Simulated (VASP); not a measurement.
PtSe2, 3 atoms in the cell. The structure is trigonal, space group P-3m1 (No. 164). Conventional cell: a = 3.729 Å, b = 3.729 Å, c = 5.277 Å, α = 90.00°, β = 90.00°, γ = 120.00°. Within 3.3 Å of Pt (site symmetry -3m) lie 6 Se at 2.51 Å. Within 3.5 Å of Se (site symmetry 3m) lie 3 Pt at 2.51 Å and 6 Se at 3.37 to 3.44 Å. 

- Program: VASP 6.6.1
- Task: single point
- Functional: PBE
- Potentials or basis: VASP PAW PBE potentials, release 64 (Pt, Se)
- Cutoff: 500 eV
- k mesh: 6 × 6 × 4
- Occupations: fermi-dirac, width 0.02 eV
- Spin: non-collinear spin, zero start, spin-orbit coupling
- Starting moments: [[0, 0, 0], [0, 0, 0], [0, 0, 0]] μB
- Dipole correction: no
- Further INCAR settings: ALGO = Normal; EDIFF = 1e-06; NBANDS = 35

Potentials or basis: VASP PAW PBE potentials, release 64 (Pt, Se).

Launch:

```console
$ cat potpaw_PBE.64/Pt/POTCAR potpaw_PBE.64/Se/POTCAR > POTCAR
$ mpirun -np 1 vasp_ncl > vasp.out
```

Hardware: 1 thread of Intel Xeon 8481C, on a shared host.

Estimate the wall time of this run.

Run time: 2.8 min on 1 thread of Intel Xeon 8481C (shared host), peak memory 0.34 GiB. Counts: scf iterations 14, k points 24.
